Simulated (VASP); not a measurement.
Input of a VASP 6.6.1 run:

The input INCAR:

```
SYSTEM = Ho3F2
ALGO = All
EDIFF = 1E-6
ENCUT = 800
GGA = PE
GGA_COMPAT = .FALSE.
ISEARCH = 1
ISIF = 2
ISMEAR = 0
KPAR = 4
LASPH = .TRUE.
LCHARG = .FALSE.
LMAXMIX = 6
LREAL = .FALSE.
LWAVE = .FALSE.
NBANDS = 46
NELM = 300
PREC = Accurate
SIGMA = 0.1
```

Contents of KPOINTS:

```
k-points
0
G
  6 6 4
  0 0 0
```

Contents of POSCAR:

```
Ho3F2
1.0
    3.3524662945      0.0000000000      0.0000000000
    0.0000000000      3.3524662945      0.0000000000
    0.0000000000      0.0000000000      9.4841113469
Ho F
3 2
Direct
    0.0000000000      0.5000000000      0.3561534758
    0.5000000000      0.0000000000      0.6438465242
    0.5000000000      0.5000000000      0.0000000000
    0.5000000000      0.0000000000      0.2851331527
    0.0000000000      0.5000000000      0.7148668473
```

Potentials or basis: VASP PAW PBE potentials, release 64 (Ho, F).

Launch:

```bash
$ cat potpaw_PBE.64/Ho/POTCAR potpaw_PBE.64/F/POTCAR > POTCAR
$ mpirun -np 4 vasp_std > vasp.out
```

Q: What does it give for the band gap on the k mesh?

A: Zero (an odd number of electrons rules out a gap without spin polarisation).

Q: Predict the largest force.

A: 0.704 eV/Å.

Forces in eV/Å, atoms in the order of the input:
```
Ho   0.000  0.000 -0.704
Ho   0.000  0.000  0.704
Ho   0.000  0.000  0.000
F    0.000  0.000 -0.072
F    0.000  0.000  0.072
```

Caveat: spin-orbit coupling is left out, which moves the levels of the heavy elements; the run has no spin polarisation; semilocal functionals describe open f shells poorly, which spoils levels, moments and volumes. Spin polarisation is off, so any magnetic state and its effect on volume and gap are missing.

The PBE single point behind this (5 atoms in its input) took 30 min of wall time on 4 MPI ranks of Intel Xeon Platinum 8259CL (Skylake/Cascade Lake). The host was shared with other jobs.
